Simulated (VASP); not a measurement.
**BaZrO3: single point with LDA**

The system is BaZrO3.

```
Ba Zr O
1.0
     4.18859    0.00000    0.00000
     0.00000    4.18859    0.00000
     0.00000    0.00000    4.18859
Ba Zr O
1 1 3
Direct
  0.00000 0.00000 0.00000
  0.50000 0.50000 0.50000
  0.50000 0.00000 0.50000
  0.50000 0.50000 0.00000
  0.00000 0.50000 0.50000
```

| Item | Value |
| --- | --- |
| Program | VASP 6.6.1 |
| Task | single point |
| Functional | LDA |
| Potentials or basis | VASP PAW LDA potentials, release 64 (Ba_sv, Zr_sv, O) |
| Cutoff | 600 eV |
| k mesh | 6 × 6 × 6 |
| Occupations | gaussian, width 0.02 eV |
| Spin | no spin polarisation |

```json
{"Pressure": "-3.7 GPa", "Band gap on the k mesh": "3.07 eV (least direct gap 3.29 eV)"}
```

Levels at points of the mesh, in eV from the valence-band top:
```csv
k point,band 16,band 17,band 18,band 19,band 20,band 21,band 22,band 23,band 24,band 25
"(0.00, 0.00, 0.00)",-1.01,-1.01,-0.22,-0.22,-0.22,3.07,3.07,3.07,4.52,4.52
"(0.50, 0.00, 0.00)",-1.77,-1.77,-1.74,-0.45,-0.45,3.53,5.67,5.67,6.34,6.59
"(0.50, 0.50, 0.00)",-2.47,-0.93,-0.93,-0.78,-0.08,5.64,5.64,6.41,6.48,7.66
"(0.50, 0.50, 0.50)",-2.56,-2.56,0.00,0.00,0.00,5.92,5.92,5.92,6.99,6.99
```

Wall time 64 s on 1 thread of Intel Xeon 8481C, on a shared host, peak memory 0.2 GiB.

Caveat: the cell stands under tension; spin-orbit coupling is left out, which moves the levels of the heavy elements. A k mesh can miss the band edges.
